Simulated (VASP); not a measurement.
# Cu12Si in VASP: single point with PBE+D3(BJ)

Aim: the single point of Cu12Si with PBE+D3(BJ).

Everything below comes from runs of VASP 6.6.1. Logs are shortened: lines on timing, memory, paths and dates and some standing lists are left out, and cuts for length are marked.

### Step 1. The cell of the first run

The cell holds a slab with vacuum, 13 atoms: a = 5.038 Å, b = 5.038 Å, c = 21.221 Å, α = 90.00°, β = 90.00°, γ = 120.00°.

### Step 2. Single point, PBE+D3(BJ)

INCAR reads:

```
SYSTEM = Cu12Si
PREC = Accurate ; ENCUT = 520
EDIFF = 1E-6 ; ISMEAR = 0
SIGMA = 0.1 ; LREAL = .False.
LASPH = .True. ; NELM = 120
ALGO = Normal ; ISIF = 2
LWAVE = .False. ; LCHARG = .True.
LDIPOL = .True. ; IDIPOL = 3
DIPOL = 0.5 0.5 0.304 ; GGA = PE
IVDW = 12 ; LELF = .True.
LVHAR = .True. ; LVACPOTAV = .True.
NBANDS = 80 ; GGA_COMPAT = .False.
NELMDL = -8
```

KPOINTS reads:

```
regular mesh
0
Gamma
  6 6 1
  0 0 0
```

POSCAR reads:

```
Cu12Si
1.0
    5.0378287988      0.0000000000      0.0000000000
   -2.5189143994      4.3628877197      0.0000000000
    0.0000000000      0.0000000000     21.2210741096
Cu Si
12 1
Direct
    0.3333333333      0.1666666667      0.1884918727
    0.3333333333      0.6666666667      0.1884918727
    0.8333333333      0.1666666667      0.1884918727
    0.8333333333      0.6666666667      0.1884918727
    0.1666666667      0.3333333333      0.2855897429
    0.1666666667      0.8333333333      0.2855897429
    0.6666666667      0.3333333333      0.2855897429
    0.6666666667      0.8333333333      0.2855897429
    0.0000000000      0.0000000000      0.3826891168
    0.0000000000      0.5000000000      0.3826891168
    0.5000000000      0.0000000000      0.3826891168
    0.5000000000      0.5000000000      0.3826891168
    0.0000000000      0.2500000000      0.5287703182
```

Potentials or basis: VASP PAW PBE potentials, release 64 (Cu, Si).

Started as:

```bash
> cat potpaw_PBE.64/Cu/POTCAR potpaw_PBE.64/Si/POTCAR > POTCAR
> mpirun -np 1 vasp_std > vasp.out
```

OUTCAR:

```text
SYSTEM = Cu12Si
   PREC = Accurate
   ENCUT = 520
   EDIFF = 1E-6
   ISMEAR = 0
   LREAL = .False.
   LASPH = .True.
   NELM = 120
   ISIF = 2
   GGA = PE
   IVDW = 12
   NELMDL = -8
 IVDW          = 12

 ion  position               nearest neighbor table
   1  0.333  0.167  0.188-   3 2.52   3 2.52   4 2.52   2 2.52   2 2.52   4 2.52   5 2.52   7 2.52
                             6 2.52
   2  0.333  0.667  0.188-   4 2.52   4 2.52   1 2.52   1 2.52   3 2.52   3 2.52   6 2.52   8 2.52
                             5 2.52
   3  0.833  0.167  0.188-   1 2.52   1 2.52   4 2.52   4 2.52   2 2.52   2 2.52   7 2.52   5 2.52
                             8 2.52
   4  0.833  0.667  0.188-   2 2.52   2 2.52   3 2.52   3 2.52   1 2.52   1 2.52   8 2.52   6 2.52
                             7 2.52
   5  0.167  0.333  0.286-   7 2.52   7 2.52   8 2.52   6 2.52   6 2.52   8 2.52   1 2.52   3 2.52
                             2 2.52  12 2.52   9 2.52  10 2.52
   6  0.167  0.833  0.286-   8 2.52   8 2.52   5 2.52   5 2.52   7 2.52   7 2.52   2 2.52   4 2.52
                             1 2.52  11 2.52  10 2.52   9 2.52
   7  0.667  0.333  0.286-   5 2.52   5 2.52   8 2.52   8 2.52   6 2.52   6 2.52   3 2.52   1 2.52
                             4 2.52  10 2.52  11 2.52  12 2.52
   8  0.667  0.833  0.286-   6 2.52   6 2.52   7 2.52   7 2.52   5 2.52   5 2.52   4 2.52   2 2.52
                             3 2.52   9 2.52  12 2.52  11 2.52
   9  0.000  0.000  0.383-  11 2.52  11 2.52  12 2.52  10 2.52  10 2.52  12 2.52   8 2.52   5 2.52
                             6 2.52
  10  0.000  0.500  0.383-  12 2.52  12 2.52   9 2.52   9 2.52  11 2.52  11 2.52   7 2.52   6 2.52
                             5 2.52
  11  0.500  0.000  0.383-   9 2.52   9 2.52  12 2.52  12 2.52  10 2.52  10 2.52   6 2.52   7 2.52
                             8 2.52
  12  0.500  0.500  0.383-  10 2.52  10 2.52  11 2.52  11 2.52   9 2.52   9 2.52   5 2.52   8 2.52
                             7 2.52
  13  0.000  0.250  0.529-

  LATTYP: Found a hexagonal cell.
 ALAT       =     5.0378287988
 C/A-ratio  =     4.2123452299

  Lattice vectors:

 A1 = (   5.0378287988,   0.0000000000,   0.0000000000)
 A2 = (  -2.5189143994,   4.3628877197,   0.0000000000)
 A3 = (   0.0000000000,   0.0000000000,  21.2210741096)

Analysis of symmetry for initial positions (statically):
=====================================================================
 Subroutine PRICEL returns:
 Original cell was already a primitive cell.

 Routine SETGRP: Setting up the symmetry group for a
 hexagonal supercell.

 Subroutine GETGRP returns: Found  2 space group operations
 (whereof  1 operations were pure point group operations)
 out of a pool of 24 trial point group operations.

The static configuration has the point symmetry C_1 .
 The point group associated with its full space group is C_1h.

Analysis of symmetry for dynamics (positions and initial velocities):
=====================================================================
 Subroutine PRICEL returns:
 Original cell was already a primitive cell.

 Routine SETGRP: Setting up the symmetry group for a
 hexagonal supercell.

 Subroutine GETGRP returns: Found  2 space group operations
 (whereof  1 operations were pure point group operations)
 out of a pool of 24 trial point group operations.

The dynamic configuration has the point symmetry C_1 .
 The point group associated with its full space group is C_1h.

 Subroutine INISYM returns: Found  2 space group operations
 (whereof  1 operations are pure point group operations),
 and found     1 'primitive' translations

----------------------------------------------------------------------------------------

                                     Primitive cell

  volume of cell :     466.4282

  direct lattice vectors                    reciprocal lattice vectors
     5.037828799  0.000000000  0.000000000     0.198498210  0.114602995  0.000000000
    -2.518914399  4.362887720  0.000000000     0.000000000  0.229205990  0.000000000
     0.000000000  0.000000000 21.221074110     0.000000000  0.000000000  0.047122968

  length of vectors
     5.037828799  5.037828799 21.221074110     0.229205990  0.229205990  0.047122968

  position of ions in fractional coordinates (direct lattice)
     0.333333333  0.166666667  0.188491873
     0.333333333  0.666666667  0.188491873
     0.833333333  0.166666667  0.188491873
     0.833333333  0.666666667  0.188491873
     0.166666667  0.333333333  0.285589743
     0.166666667  0.833333333  0.285589743
     0.666666667  0.333333333  0.285589743
     0.666666667  0.833333333  0.285589743
     0.000000000  0.000000000  0.382689117
     1.000000000  0.500000000  0.382689117
     0.500000000  0.000000000  0.382689117
     0.500000000  0.500000000  0.382689117
     1.000000000  0.250000000  0.528770318

  ion indices of the primitive-cell ions
   primitive index   ion index
                 1           1
                 2           2
                 3           3
                 4           4
                 5           5
                 6           6
                 7           7
                 8           8
                 9           9
                10          10
                11          11
                12          12
                13          13

----------------------------------------------------------------------------------------

 KPOINTS: regular mesh

Automatic generation of k-mesh.
 Grid dimensions read from file:
 generate k-points for:    6    6    1

 Generating k-lattice:

  Cartesian coordinates                     Fractional coordinates (reciprocal lattice)
     0.033083035  0.019100499  0.000000000     0.166666667 -0.000000000  0.000000000
     0.000000000  0.038200998  0.000000000     0.000000000  0.166666667  0.000000000
     0.000000000  0.000000000  0.047122968     0.000000000  0.000000000  1.000000000

  Length of vectors
     0.038200998  0.038200998  0.047122968

  Shift w.r.t. Gamma in fractional coordinates (k-lattice)
     0.000000000  0.000000000  0.000000000

 Subroutine IBZKPT returns following result:
 ===========================================

 Found     13 irreducible k-points:

 Following reciprocal coordinates:
            Coordinates               Weight
  0.000000  0.000000  0.000000      1.000000
  0.166667  0.000000  0.000000      2.000000
  0.000000  0.166667  0.000000      4.000000
  0.333333 -0.000000  0.000000      2.000000
  0.000000  0.333333  0.000000      4.000000
  0.500000  0.000000  0.000000      1.000000
  0.000000  0.500000  0.000000      2.000000
  0.166667  0.166667  0.000000      4.000000
 -0.166667  0.333333  0.000000      2.000000
  0.333333  0.166667  0.000000      4.000000
 -0.166667  0.500000  0.000000      4.000000
  0.500000  0.333333  0.000000      4.000000
  0.333333  0.333333  0.000000      2.000000
   k-points           NKPTS =     13   k-points in BZ     NKDIM =     13   number of bands    NBANDS=     80
   number of dos      NEDOS =    301   number of ions     NIONS =     13
   total plane-waves  NPLWV = 256000
   dimension x,y,z NGX =    40 NGY =   40 NGZ =  160
   dimension x,y,z NGXF=    80 NGYF=   80 NGZF=  320
   ions per type =              12   1
   NGX,Y,Z   is equivalent  to a cutoff of  13.20, 13.20, 12.53 a.u.
   NGXF,Y,Z  is equivalent  to a cutoff of  26.40, 26.40, 25.07 a.u.
 SYSTEM =  Cu12Si
   PREC   = accura    normal or accurate (medium, high low for compatibility)
   ISTART =      0    job   : 0-new  1-cont  2-samecut
   ICHARG =      2    charge: 1-file 2-atom 10-const
   ISPIN  =      1    spin polarized calculation?
   LNONCOLLINEAR =      F non collinear calculations
   LSORBIT =      F    spin-orbit coupling
   LASPH  =      T    aspherical Exc in radial PAW
   ENCUT  =  520.0 eV  38.22 Ry    6.18 a.u.   9.37  9.37 39.46*2*pi/ulx,y,z
   NELM   =    120;   NELMIN=  2; NELMDL= -8     # of ELM steps
   EDIFF  = 0.1E-05   stopping-criterion for ELM
   LREAL  =      F    real-space projection
   EDIFFG = 0.1E-04   stopping-criterion for IOM
   NSW    =      0    number of steps for IOM
   IBRION =     -1    ionic relax: 0-MD 1-quasi-New 2-CG
   NFREE  =      0    steps in history (QN), initial steepest desc. (CG)
   ISIF   =      2    stress and relaxation
   ISYM   =      2    0-nonsym 1-usesym 2-fastsym
   POTIM  = 0.5000    time-step for ionic-motion
   TEBEG  =    0.0;   TEEND  =   0.0 temperature during run
   PSTRESS=    0.0 pullay stress
   NELECT =     136.0000    total number of electrons
   NUPDOWN=      -1.0000    fix difference up-down
   EMIN   =  10.00;   EMAX   =-10.00  energy-range for DOS
   EFERMI =   0.00;   METHOD = LEGACY
   ISMEAR =     0;   SIGMA  =   0.10  broadening in eV -4-tet -1-fermi 0-gaus
   EFERMI_NEDOS =   21; number of points for ismear=-14 and -15
   IALGO  =     38    algorithm
   IMIX   =      4    mixing-type and parameters
     AMIX     =   0.40;   BMIX     =  1.00
     AMIX_MAG =   1.60;   BMIX_MAG =  1.00
  volume/ion in A,a.u.               =      35.88       242.12
  Fermi-wavevector in a.u.,A,eV,Ry     =   1.085574  2.051438 16.034077  1.178471
  Thomas-Fermi vector in A             =   2.221691
   LORBIT       =      0    0 simple, 1 ext, 2 COOP (PROOUT), +10 PAW based schemes
   GGA     = PE    functional components
   LHFCALC =     F    Hartree Fock is set to
   AEXX    =    0.0000 exact exchange contribution
   IVDW    =    12    specifies the selected vdW correction
   LEPSILON=     F    determine dielectric tensor
   LRPA    =     F    only Hartree local field effects (RPA)
 non-spin polarized calculation
 Gauss-broadening in eV      SIGMA  =   0.10
  energy-cutoff  :      520.00
  volume of cell :      466.43
 maximum number of plane-waves:     12631
 NGX is ok and might be reduce to    40

 dipolmoment           0.000000      0.000000      0.015301 electrons x Angstroem

 number of electron     135.9999912 magnetization

 dipolmoment           0.000000      0.000000     -0.060982 electrons x Angstroem

 Free energy of the ion-electron system (eV)
  ---------------------------------------------------
  ext. energy  EPLUGINS =         0.00000000
  ---------------------------------------------------
  free energy    TOTEN  =       -43.17342155 eV

  energy without entropy =      -43.09859685  energy(sigma->0) =      -43.13600920

 E-fermi :  -0.4151     XC(G=0):  -5.4241

 val. band max:       -0.4503121399   @ k =   0.0000   0.1667   0.0000
 cond. band min:      -0.4064879817   @ k =   0.0000   0.0000   0.0000
 fundamental gap:      0.0438241582
 Fermi energy:        -0.4150665803

 k-point     1 :       0.0000    0.0000    0.0000
  band No.  band energies     occupation
      1      -9.2940      2.00000
      2      -7.4439      2.00000
      3      -6.9296      2.00000
      4      -5.7418      2.00000
      5      -5.3487      2.00000
      6      -5.3463      2.00000
[... 72 lines left out ...]
     79       4.1471      0.00000
     80       4.2850      0.00000

 k-point     2 :       0.1667    0.0000    0.0000
  band No.  band energies     occupation
      1      -9.0670      2.00000
      2      -7.3013      2.00000
      3      -6.8107      2.00000
      4      -5.5764      2.00000
      5      -5.5310      2.00000
      6      -5.2828      2.00000
[... 905 lines left out ...]
 k-point    13 :       0.3333    0.3333    0.0000
  band No.  band energies     occupation
      1      -7.0135      2.00000
      2      -6.8176      2.00000
      3      -6.8165      2.00000
      4      -6.7439      2.00000
      5      -5.2907      2.00000
      6      -5.2874      2.00000
[... 72 lines left out ...]
     79       3.9440      0.00000
     80       4.5242      0.00000

------------------------ aborting loop because EDIFF is reached ----------------------------------------

 Edisp (eV)   -5.16786

 E8    (eV) :    -2.3041

  FORCE on cell =-STRESS in cart. coord.  units (eV):
  Direction    XX          YY          ZZ          XY          YZ          ZX
  --------------------------------------------------------------------------------------
  -------------------------------------------------------------------------------------
  Total      -4.95404    -5.13509    -4.72720     0.15679     0.01356     0.02349
  in kB     -17.01709   -17.63900   -16.23789     0.53859     0.04658     0.08068
  external pressure =      -16.96 kB  Pullay stress =        0.00 kB

 VOLUME and BASIS-vectors are now :
 -----------------------------------------------------------------------------
  energy-cutoff  :      520.00
  volume of cell :      466.43
      direct lattice vectors                 reciprocal lattice vectors
     5.037828799  0.000000000  0.000000000     0.198498210  0.114602995  0.000000000
    -2.518914399  4.362887720  0.000000000     0.000000000  0.229205990  0.000000000
     0.000000000  0.000000000 21.221074110     0.000000000  0.000000000  0.047122968

 POSITION                                       TOTAL-FORCE (eV/Angst)
 -----------------------------------------------------------------------------------
      1.25946      0.72715      4.00000        -0.021969      0.008379     -0.100814
     -0.00000      2.90859      4.00000        -0.003728     -0.023215     -0.100814
      3.77837      0.72715      4.00000         0.025122      0.014504     -0.068667
      2.51891      2.90859      4.00000        -0.005137     -0.002966     -0.129080
      0.00000      1.45430      6.06052         0.011013      0.006358     -0.032601
     -1.25946      3.63574      6.06052         0.003618      0.002089      0.086998
      2.51891      1.45430      6.06052        -0.018474      0.012635      0.030110
      1.25946      3.63574      6.06052         0.001706     -0.022316      0.030110
      0.00000      0.00000      8.12107        -0.068009      0.125937      0.693135
     -1.25946      2.18144      8.12107         0.075060     -0.121866      0.693135
      2.51891      0.00000      8.12107         0.055008      0.031759      0.430149
      1.25946      2.18144      8.12107        -0.052897     -0.030540      0.401201
     -0.62973      1.09072     11.22107        -0.001314     -0.000758     -1.932860
 -----------------------------------------------------------------------------------
    total drift:                                0.000045      0.000027     -0.010679

  FREE ENERGIE OF THE ION-ELECTRON SYSTEM (eV)
  ---------------------------------------------------
  free  energy   TOTEN  =       -48.3412864316 eV

  energy  without entropy=      -48.2664617304  energy(sigma->0) =      -48.30387408

 vacuum level on the upper side and lower side of the slab         3.953         4.456
```

It took 23 min on 1 thread of AMD EPYC 9755, shared host; peak memory 0.67 GiB.

What came out:

| Quantity | Value |
| --- | --- |
| Free energy | -48.3413 eV |
| Largest force | 1.933 eV/Å |
| Band gap on the k mesh | zero (bands 68 and 69 overlap by 0.14 eV) |
| Dispersion energy per atom | -0.398 eV |

Forces in eV/Å, atoms in the order of the input:
```
Cu  -0.022  0.008 -0.101
Cu  -0.004 -0.023 -0.101
Cu   0.025  0.015 -0.069
Cu  -0.005 -0.003 -0.129
Cu   0.011  0.006 -0.033
Cu   0.004  0.002  0.087
Cu  -0.018  0.013  0.030
Cu   0.002 -0.022  0.030
Cu  -0.068  0.126  0.693
Cu   0.075 -0.122  0.693
Cu   0.055  0.032  0.430
Cu  -0.053 -0.031  0.401
Si  -0.001 -0.001 -1.933
```

The gap in the log of VASP goes by the Fermi energy; the results here count the filled bands.